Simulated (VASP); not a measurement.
# HfO2 (P1) in VASP: a series of runs

Runs on HfO2. Level: PBE. Tasks: single point.

Everything below comes from runs of VASP 6.6.1. Logs are shortened: lines on timing, memory, paths and dates and some standing lists are left out, and cuts for length are marked.

**1. The cell of the first run**

The typed cell holds 24 atoms: a = 7.489 Å, b = 7.489 Å, c = 7.489 Å, α = 60.00°, β = 60.00°, γ = 60.00°.

**2. Single point, PBE**

Contents of INCAR:

```
SYSTEM = HfO2
  ALGO = Normal
  EDIFF = 1E-6
  ENCUT = 520
  GGA = PE
  ISIF = 2
  ISMEAR = 0
  LASPH = .True.
  LCHARG = .False.
  LREAL = Auto
  LWAVE = .False.
  NBANDS = 106
  NELM = 100
  PREC = Accurate
  SIGMA = 0.05
```

Contents of KPOINTS:

```
k-points
0
Gamma
  2 2 2
  0 0 0
```

Contents of POSCAR:

```
HfO2
1.0
    0.0000000000      5.2954560000      5.2954560000
    5.2954560000      0.0000000000      5.2954560000
    5.2954560000      5.2954560000      0.0000000000
Hf O
8 16
Direct
   -0.0722974565      0.0595899579     -0.0286260522
   -0.0918640434     -0.0121642027      0.5462857212
   -0.0758101852      0.5561293494     -0.0100721260
   -0.1273895959      0.5005787981      0.5525019942
    0.4027450138      0.0774302534      0.0314183519
    0.4052516913      0.0488423471      0.5188840206
    0.3864231900      0.5500559347      0.0465512318
    0.4523254466      0.5232411524      0.4741885307
    0.0643616905      0.0800508020      0.1847067561
    0.0614045325      0.1591579649      0.5675156209
   -0.0693359552      0.7671672657      0.2002570695
    0.1533476059      0.6683487692      0.6721522188
    0.5860150665      0.1879511415      0.1371687349
    0.5851079680      0.1935003331      0.6006495947
    0.5779000902      0.6133788101      0.1396658758
    0.5855434357      0.4442517321      0.7170909361
    0.2417197877      0.4281515133      0.4343575888
    0.2301564776      0.3688835296      1.0184430765
    0.3890097472      0.8979443885      0.3470262051
    0.3033922858      0.8834871822      0.8512512426
    0.7804981290      0.4914121654      0.3474744196
    0.9286898050      0.3763454932      0.8573244684
    0.7330226141      0.7762035980      0.5967227374
    0.7466119065      0.9134957405      0.8957469385
```

Potentials or basis: VASP PAW PBE potentials, release 64 (Hf_pv, O).

The run is started by

```
$ cat potpaw_PBE.64/Hf_pv/POTCAR potpaw_PBE.64/O/POTCAR > POTCAR
$ mpirun -np 1 vasp_std > vasp.out
```

OUTCAR:

```text
SYSTEM = HfO2
   EDIFF = 1E-6
   ENCUT = 520
   GGA = PE
   ISIF = 2
   ISMEAR = 0
   LASPH = .True.
   LREAL = Auto
   NELM = 100
   PREC = Accurate

 ion  position               nearest neighbor table
   1  0.928  0.060  0.971-  11 1.99  22 2.08  13 2.14  20 2.33   9 2.38  10 2.48  24 2.50   4 3.24
                             6 3.49   2 3.56   7 3.65   5 3.67   3 3.72   3 3.78
   2  0.908  0.988  0.546-  14 2.08  24 2.16  10 2.20   9 2.22  12 2.25  23 2.31   3 3.28   1 3.56
                             6 3.66   4 3.74   8 3.74   5 3.76   4 3.77   8 3.81   5 3.83   6 3.87
   3  0.924  0.556  0.990-  22 2.01  18 2.06  15 2.15  12 2.16  21 2.21  24 2.22  11 2.76   9 2.92
                             2 3.28   8 3.59   5 3.60   7 3.67   1 3.72   4 3.72   1 3.78   4 3.85
   4  0.873  0.501  0.553-  23 1.91  21 2.01  16 2.01  22 2.17  10 2.19  17 2.29  11 2.36   1 3.24
                             8 3.39   7 3.69   6 3.71   3 3.72   2 3.74   2 3.77   6 3.83   7 3.84
   5  0.403  0.077  0.031-  18 1.88  19 2.03  24 2.15   9 2.19  13 2.46  14 2.65  15 2.85  20 2.92
                             7 3.54   6 3.56   3 3.60   1 3.67   2 3.76   8 3.78   8 3.80   2 3.83
   6  0.405  0.049  0.519-  20 2.07  10 2.16  19 2.17  17 2.34  13 2.38  23 2.40  14 2.51   1 3.49
                             5 3.56   8 3.58   7 3.65   2 3.66   4 3.71   4 3.83   7 3.85   2 3.87
   7  0.386  0.550  0.047-  20 2.11  15 2.19  13 2.27  18 2.32  17 2.37  16 2.46  11 2.83   8 3.37
                             5 3.54   6 3.65   1 3.65   3 3.67   4 3.69   4 3.84   6 3.85   3 3.85
   8  0.452  0.523  0.474-  14 2.03  15 2.05  12 2.06  21 2.07  16 2.19  17 2.21  19 2.34   7 3.37
                             4 3.39   6 3.58   3 3.59   2 3.74   5 3.78   5 3.80   2 3.81
   9  0.064  0.080  0.185-   5 2.19   2 2.22   1 2.38   3 2.92
  10  0.061  0.159  0.568-   6 2.16   4 2.19   2 2.20   1 2.48
  11  0.931  0.767  0.200-   1 1.99   4 2.36   3 2.76   7 2.83
  12  0.153  0.668  0.672-   8 2.06   3 2.16   2 2.25
  13  0.586  0.188  0.137-   1 2.14   7 2.27   6 2.38   5 2.46
  14  0.585  0.194  0.601-   8 2.03   2 2.08   6 2.51   5 2.65
  15  0.578  0.613  0.140-   8 2.05   3 2.15   7 2.19   5 2.85
  16  0.586  0.444  0.717-   4 2.01   8 2.19   7 2.46
  17  0.242  0.428  0.434-   8 2.21   4 2.29   6 2.34   7 2.37
  18  0.230  0.369  0.018-   5 1.88   3 2.06   7 2.32
  19  0.389  0.898  0.347-   5 2.03   6 2.17   8 2.34
  20  0.303  0.883  0.851-   6 2.07   7 2.11   1 2.33   5 2.92
  21  0.780  0.491  0.347-   4 2.01   8 2.07   3 2.21
  22  0.929  0.376  0.857-   3 2.01   1 2.08   4 2.17
  23  0.733  0.776  0.597-   4 1.91   2 2.31   6 2.40
  24  0.747  0.913  0.896-   5 2.15   2 2.16   3 2.22   1 2.50

  LATTYP: Found a face centered cubic cell.
 ALAT       =    10.5909120000

  Lattice vectors:

 A1 = (   0.0000000000,   5.2954560000,   5.2954560000)
 A2 = (   5.2954560000,   0.0000000000,   5.2954560000)
 A3 = (   5.2954560000,   5.2954560000,   0.0000000000)

Analysis of symmetry for initial positions (statically):
=====================================================================
 Subroutine PRICEL returns:
 Original cell was already a primitive cell.

 Routine SETGRP: Setting up the symmetry group for a
 face centered cubic supercell.

 Subroutine GETGRP returns: Found  1 space group operations
 (whereof  1 operations were pure point group operations)
 out of a pool of 48 trial point group operations.

The static configuration has the point symmetry C_1 .

Analysis of symmetry for dynamics (positions and initial velocities):
=====================================================================
 Subroutine PRICEL returns:
 Original cell was already a primitive cell.

 Routine SETGRP: Setting up the symmetry group for a
 face centered cubic supercell.

 Subroutine GETGRP returns: Found  1 space group operations
 (whereof  1 operations were pure point group operations)
 out of a pool of 48 trial point group operations.

The dynamic configuration has the point symmetry C_1 .

[... 43 lines left out ...]
   GGA     = PE    functional components
   LHFCALC =     F    Hartree Fock is set to
   AEXX    =    0.0000 exact exchange contribution
   IVDW    =     0    specifies the selected vdW correction
   LEPSILON=     F    determine dielectric tensor
   LRPA    =     F    only Hartree local field effects (RPA)
 non-spin polarized calculation
 Gauss-broadening in eV      SIGMA  =   0.05
  energy-cutoff  :      520.00
  volume of cell :      296.99
 maximum number of plane-waves:      8026
 NGX is ok and might be reduce to    56
   NGX = 27   NGY = 27   NGZ = 27

 number of electron     176.0000010 magnetization

 Free energy of the ion-electron system (eV)
  ---------------------------------------------------
  ext. energy  EPLUGINS =         0.00000000
  ---------------------------------------------------
  free energy    TOTEN  =      -234.97009564 eV

  energy without entropy =     -234.97009564  energy(sigma->0) =     -234.97009564

 E-fermi :   3.8624     XC(G=0): -11.1309

 val. band max:        3.5391811314   @ k =   0.5000   0.0000   0.5000
 cond. band min:       6.2428296599   @ k =   0.0000   0.0000   0.5000
 fundamental gap:      2.7036485285
 Fermi energy:         3.8623804404

 k-point     1 :       0.0000    0.0000    0.0000
  band No.  band energies     occupation
      1     -28.0551      2.00000
      2     -27.9988      2.00000
      3     -27.9386      2.00000
      4     -27.7494      2.00000
      5     -27.6975      2.00000
      6     -27.6496      2.00000
[... 92 lines left out ...]
     99       7.7442      0.00000
    100       7.7964      0.00000

 k-point     2 :       0.5000    0.0000    0.0000
  band No.  band energies     occupation
      1     -28.0521      2.00000
      2     -27.9947      2.00000
      3     -27.9357      2.00000
      4     -27.7432      2.00000
      5     -27.6958      2.00000
      6     -27.6388      2.00000
[... 607 lines left out ...]
     99       7.8836      0.00000
    100       8.0115      0.00000

 k-point     8 :       0.5000    0.0000    0.5000
  band No.  band energies     occupation
      1     -28.0523      2.00000
      2     -27.9755      2.00000
      3     -27.9339      2.00000
      4     -27.7608      2.00000
      5     -27.6988      2.00000
      6     -27.6395      2.00000
[... 92 lines left out ...]
     99       7.7833      0.00000
    100       7.9462      0.00000
 [bands above 100 left out]

------------------------ aborting loop because EDIFF is reached ----------------------------------------

  FORCE on cell =-STRESS in cart. coord.  units (eV):
  Direction    XX          YY          ZZ          XY          YZ          ZX
  --------------------------------------------------------------------------------------
  -------------------------------------------------------------------------------------
  Total      -21.0262236    -19.8005576    -12.7729140     -1.2023736     -6.5929443      6.1141541
  in kB     -113.4310036   -106.8188542    -68.9065466     -6.4864925    -35.5672182     32.9842698
  external PRESSURE =     -96.3854681 kB  Pullay stress =       0.0000000 kB

 VOLUME and BASIS-vectors are now :
 -----------------------------------------------------------------------------
  energy-cutoff  :      520.00
  volume of cell :      296.99
      direct lattice vectors                 reciprocal lattice vectors
     0.000000000  5.295456000  5.295456000    -0.094420575  0.094420575  0.094420575
     5.295456000  0.000000000  5.295456000     0.094420575 -0.094420575  0.094420575
     5.295456000  5.295456000  0.000000000     0.094420575  0.094420575 -0.094420575

 POSITION                                       TOTAL-FORCE (eV/Angst)
 -----------------------------------------------------------------------------------
      5.45942     10.05648      5.22816         0.285736      1.447955     -1.551820
      8.12387      7.70183     10.04004        -0.851015     -0.179102      0.655571
      8.18708     10.13613      7.83896         1.769343      0.249833     -0.602589
      5.57654      7.54662      7.27166        -2.126438     -1.356283      1.779102
      0.57640      2.29909      2.54275        -1.064768      2.253147     -1.447289
      3.00637      4.89372      2.40464        -0.934647     -1.016413      0.612424
[... 16 lines left out ...]
      7.27027      7.04161      7.99204         3.196852     -1.216251      2.300838
      9.58076      8.69704      8.79103        -0.764230      0.938699      1.495150
 -----------------------------------------------------------------------------------
    total drift:                                0.000043     -0.013264     -0.005129

  FREE ENERGIE OF THE ION-ELECTRON SYSTEM (eV)
  ---------------------------------------------------
  free  energy   TOTEN  =      -234.9700956356 eV

  energy  without entropy=     -234.9700956356  energy(sigma->0) =     -234.97009564
```

Run time: 13 min. Hardware: 1 thread of Intel Xeon 8259CL, shared host; peak memory 0.51 GiB.

What came out:

| Quantity | Value |
| --- | --- |
| Free energy | -234.9701 eV |
| Pressure | -9.6 GPa |
| Largest force | 4.774 eV/Å |
| Band gap on the k mesh | 2.70 eV (least direct gap 2.76 eV) |

Forces in eV/Å, atoms in the order of the input:
```
Hf   0.286  1.448 -1.552
Hf  -0.851 -0.179  0.656
Hf   1.769  0.250 -0.603
Hf  -2.126 -1.356  1.779
Hf  -1.065  2.253 -1.447
Hf  -0.935 -1.016  0.612
Hf  -0.799  0.540 -0.490
Hf   0.943  0.741  1.156
O   -0.222  0.213 -1.679
O    0.248  1.513 -2.219
O   -1.586  0.894  2.155
O    2.039 -1.980 -0.839
O    0.953 -0.015  0.140
O   -1.669 -1.176 -2.367
O   -1.746 -3.753 -2.380
O    3.274  1.029 -0.383
O   -2.052  0.017  1.288
O    2.916  0.094  1.720
O    0.721  0.995  0.966
O    0.194 -0.286 -0.085
O   -2.320  0.263  0.409
O   -0.403 -0.212 -0.634
O    3.197 -1.216  2.301
O   -0.764  0.939  1.495
```

Caveat: the k points lie up to 0.51 Å⁻¹ apart; spin-orbit coupling is left out, which moves the levels of the heavy elements; forces of over 1 eV/Å act on the atoms, so gaps and moduli don't describe the material at rest.

**3. Single point, PBE**

This run uses another cell than the first one, of 12.59 Å³/atom.

Contents of INCAR:

```
PREC = Accurate
ENCUT = 520
EDIFF = 1E-6
ISMEAR = 0
SIGMA = 0.05
LREAL = Auto
LASPH = T
NELM = 60
ALGO = Normal
ISIF = 2
LWAVE = F
LCHARG = F
GGA = PE
NBANDS = 106
```

Contents of KPOINTS:

```
regular mesh
0
Gamma
  2 2 2
```

Contents of POSCAR:

```
HfO2
1.0
    0.0000000000      5.3259250000      5.3259250000
    5.3259250000      0.0000000000      5.3259250000
    5.3259250000      5.3259250000      0.0000000000
Hf O
8 16
Direct
    0.0354257711     -0.0404840474      0.0275809366
   -0.0372273361      0.0395125729      0.4580289809
   -0.0348688725      0.5337491609     -0.0370174195
    0.0077763956      0.4810280843      0.5098923661
    0.4790771556      0.0324020710     -0.0221497674
    0.4679216286      0.0411585781      0.4898490872
    0.4850306754      0.4945839455     -0.0316938372
    0.5146455311      0.5237513671      0.4629459671
    0.1678463366      0.0154222975      0.1498774391
    0.0452178730      0.1307220811      0.6241338359
    0.1627240339      0.6224124448      0.1809328896
    0.1900896088      0.6338504579      0.5741519079
    0.7023983627      0.1446141281      0.0758050479
    0.5755842412      0.1702407563      0.6657146881
    0.5742989246      0.6087624216      0.1199515577
    0.6511934547      0.5459568995      0.6159096307
    0.3555130799      0.3191006257      0.4040779771
    0.3018424968      0.3448889160      0.9751606528
    0.4114031835      0.9050716073      0.3800829903
    0.3350232119      0.9554422002      0.8016304210
    0.8998421870      0.3491307144      0.2872438121
    0.9315900994      0.3706360867      0.8388272460
    0.8517496022      0.8710677488      0.3909686111
    0.8821793397      0.8268379671      0.8582221868
```

Potentials or basis: VASP PAW PBE potentials, release 64 (Hf_pv, O).

The run is started by

```
$ cat potpaw_PBE.64/Hf_pv/POTCAR potpaw_PBE.64/O/POTCAR > POTCAR
$ mpirun -np 1 vasp_std > vasp.out
```

Wall time 14 min (1 thread of Intel Xeon 8259CL, shared host); peak memory 0.51 GiB.

The run converged. Its results:

- Free energy: -233.7232 eV
- Pressure: -4.8 GPa
- Largest force: 8.459 eV/Å
- Band gap on the k mesh: 2.83 eV (least direct gap 2.89 eV)

Forces on the atoms (eV/Å):
```
Hf   0.370 -2.913 -1.475
Hf   0.408  3.529 -0.526
Hf  -3.962  2.070 -2.421
Hf  -0.317  0.979 -0.602
Hf   0.505  1.852 -1.116
Hf  -6.165  5.530 -1.721
Hf  -0.546  3.011 -0.801
Hf  -0.259 -2.269 -0.697
O    1.057  0.871  0.771
O    0.137 -1.059  0.953
O   -1.411 -2.732  1.338
O   -0.096  0.002 -0.965
O    0.944 -2.497 -0.946
O   -1.587 -0.791  2.764
O    0.040 -0.007  0.917
O    1.480  1.231 -0.401
O    4.886 -4.939  4.273
O    0.477  0.195  1.505
O   -3.704 -1.793 -1.216
O    0.027  2.991 -1.742
O    1.752 -1.116 -0.108
O    1.253  0.049  1.659
O    1.460  0.270 -0.788
O    3.249 -2.464  1.346
```

Stress tensor (GPa, compression positive):
```
-5.77 -0.13  4.24
-0.13 -5.48 -4.62
 4.24 -4.62 -3.18
```

Levels at points of the mesh, in eV from the valence-band top:
| k point | band 84 | band 85 | band 86 | band 87 | band 88 | band 89 | band 90 | band 91 | band 92 | band 93 |
| --- | --- | --- | --- | --- | --- | --- | --- | --- | --- | --- |
| (0.00, 0.00, 0.00) | -1.03 | -0.86 | -0.67 | -0.36 | -0.06 | 3.00 | 3.32 | 3.40 | 3.45 | 3.76 |
| (0.50, 0.00, 0.00) | -0.95 | -0.91 | -0.80 | -0.45 | -0.28 | 3.01 | 3.33 | 3.61 | 3.75 | 3.88 |
| (0.00, 0.50, 0.00) | -1.02 | -0.88 | -0.65 | -0.47 | -0.06 | 2.93 | 3.13 | 3.62 | 3.76 | 3.90 |
| (0.00, 0.00, 0.50) | -1.00 | -0.80 | -0.71 | -0.51 | -0.19 | 3.06 | 3.36 | 3.57 | 3.79 | 3.94 |
| (0.50, 0.50, 0.50) | -0.99 | -0.84 | -0.66 | -0.53 | -0.11 | 2.92 | 3.43 | 3.48 | 3.84 | 3.89 |
| (0.50, 0.50, 0.00) | -0.96 | -0.79 | -0.69 | -0.32 | 0.00 | 2.94 | 3.32 | 3.62 | 3.92 | 3.99 |
| (0.00, 0.50, 0.50) | -0.97 | -0.89 | -0.56 | -0.40 | -0.05 | 2.83 | 3.46 | 3.48 | 3.81 | 3.97 |
| (0.50, 0.00, 0.50) | -0.91 | -0.84 | -0.67 | -0.49 | -0.01 | 2.96 | 3.38 | 3.48 | 3.75 | 3.90 |

Caveat: the k points lie up to 0.51 Å⁻¹ apart; spin-orbit coupling is left out, which moves the levels of the heavy elements; forces of over 1 eV/Å act on the atoms, so gaps and moduli don't describe the material at rest. A k mesh can miss the band edges.

**4. Single point, PBE**

This run uses another cell than the first one, of 12.76 Å³/atom.

Contents of INCAR:

```
SYSTEM = HfO2
PREC     = Accurate       ! precision mode
ENCUT    = 520            ! plane-wave cutoff, eV
EDIFF    = 1E-7           ! SCF threshold, eV
ISMEAR   = 0              ! smearing method
SIGMA    = 0.05           ! smearing width, eV
LREAL    = Auto         
LASPH    = .TRUE.         ! aspherical terms in the spheres
NELM     = 80             ! most SCF steps
ALGO     = Normal         ! electronic algorithm
ISIF     = 2              ! what is computed and relaxed
LWAVE    = .FALSE.        ! write WAVECAR
LCHARG   = .FALSE.        ! write CHGCAR
GGA      = PE             ! functional
NBANDS   = 106            ! bands
```

Contents of KPOINTS:

```
Automatic mesh
0
G
  2 2 2
  0 0 0
```

Contents of POSCAR:

```
HfO2
1.0
    0.0000000000      5.3495990000      5.3495990000
    5.3495990000      0.0000000000      5.3495990000
    5.3495990000      5.3495990000      0.0000000000
Hf O
8 16
Direct
   -0.1543053040      0.0138213163      0.1030908111
   -0.1253244402      0.0617832290      0.5880191207
   -0.0723396277      0.4882251922      0.0374091591
   -0.0876322693      0.5397725138      0.5111531724
    0.3457665705     -0.0286162570      0.1104373431
    0.3570245172      0.0751921780      0.5577150736
    0.4145660264      0.5432124913      0.0195154814
    0.4439157028      0.5169531399      0.5510070942
    0.0454629403      0.0604264918      0.2203921266
    0.0338902037      0.2027894053      0.5692235998
    0.1119010976      0.6085753343      0.1183570956
    0.0839437685      0.6611864740      0.7183946872
    0.5459796145      0.2196807649      0.2064315475
    0.5953255562      0.2124488209      0.5434730715
    0.5408290416      0.6535216004      0.1332018531
    0.5874673036      0.5747487802      0.6955262441
    0.2254491411      0.4144625607      0.5105619131
    0.3432645138      0.3193287011      0.9274976498
    0.3644482512      0.8985133278      0.4136840911
    0.2448251729      0.8805242225      0.8832064796
    0.7897633075      0.4527713199      0.3720387266
    0.8454286013      0.3817824476      0.8903990748
    0.7488553815      0.8938752232      0.4082806954
    0.7355510198      0.9593763944      0.9251173780
```

The run is started by

```
$ cat potpaw_PBE.64/Hf_pv/POTCAR potpaw_PBE.64/O/POTCAR > POTCAR
$ mpirun -np 1 vasp_std > vasp.out
```

It took 15 min on 1 thread of Intel Xeon 8259CL, shared host; peak memory 0.51 GiB.

It converged, with:

```yaml
Free_energy: -233.2702 eV
Pressure: -9.7 GPa
Largest_force: 5.630 eV/Å
Band_gap_on_the_k_mesh: 2.96 eV
```

Forces in eV/Å, atoms in the order of the input:
```
Hf  -0.137 -2.237  2.093
Hf  -2.178  0.793 -2.278
Hf  -1.297 -0.885  2.038
Hf  -0.086  0.560 -0.689
Hf  -0.411  2.344  5.102
Hf  -0.644 -0.709  2.070
Hf  -3.017  1.631  0.276
Hf   1.726 -0.222 -1.592
O    2.282 -1.697 -1.306
O    0.194  1.542  0.586
O    2.924 -0.793 -4.093
O    1.447 -1.077  0.117
O    0.275 -0.978 -0.128
O    0.043  0.352 -2.160
O    0.349 -0.622 -0.804
O    0.311 -0.853 -1.090
O   -0.414  0.154  0.636
O   -0.625 -0.630 -2.066
O   -1.762 -1.422 -0.477
O    1.621  0.039  3.899
O   -0.045 -0.606  0.974
O    0.230  1.864  0.543
O   -0.940  2.892 -2.278
O    0.154  0.558  0.627
```

Stress tensor (GPa, compression positive):
```
-11.75  -1.83   0.61
 -1.83  -9.53   1.78
  0.61   1.78  -7.80
```

Levels at points of the mesh, in eV from the valence-band top:
```tsv
k point	band 86	band 87	band 88	band 89	band 90	band 91
(0.00, 0.00, 0.00)	-0.29	-0.24	0.00	2.96	3.36	3.65
(0.50, 0.00, 0.00)	-0.44	-0.27	-0.05	3.35	3.50	3.71
(0.00, 0.50, 0.00)	-0.37	-0.34	-0.05	3.18	3.48	3.63
(0.00, 0.00, 0.50)	-0.47	-0.16	-0.08	3.25	3.48	3.61
(0.50, 0.50, 0.50)	-0.38	-0.26	-0.17	3.17	3.47	3.59
(0.50, 0.50, 0.00)	-0.31	-0.14	-0.01	3.17	3.38	3.79
(0.00, 0.50, 0.50)	-0.30	-0.26	-0.03	3.30	3.56	3.72
(0.50, 0.00, 0.50)	-0.37	-0.34	-0.06	3.40	3.43	3.68
```

Caveat: the k points lie up to 0.51 Å⁻¹ apart; spin-orbit coupling is left out, which moves the levels of the heavy elements; forces of over 1 eV/Å act on the atoms, so gaps and moduli don't describe the material at rest. A k mesh can miss the band edges.

**5. The runs side by side**

```tsv
cell	gap on the mesh (eV)	pressure (GPa)	largest force (eV/Å)
a = 7.489 Å, angles 60.0°, 24 atoms, atomic positions A	2.70	-9.6	4.77
a = 7.532 Å, angles 60.0°, 24 atoms, atomic positions B	2.83	-4.8	8.46
a = 7.565 Å, angles 60.0°, 24 atoms, atomic positions C	2.96	-9.7	5.63
```

Alike in all rows: task single point; level PBE; potentials or basis VASP PAW PBE potentials, release 64 (Hf_pv, O); no spin polarisation; k mesh 2 × 2 × 2; cutoff (eV) 520; smearing gaussian 0.05 eV.

Caveats: all runs use coarse meshes; spin-orbit coupling is left out, which moves the levels of the heavy elements; forces of over 1 eV/Å act on the atoms, so gaps and moduli don't describe the material at rest.

Total energies depend on the potentials used, so only differences within one code and one set of settings carry meaning.
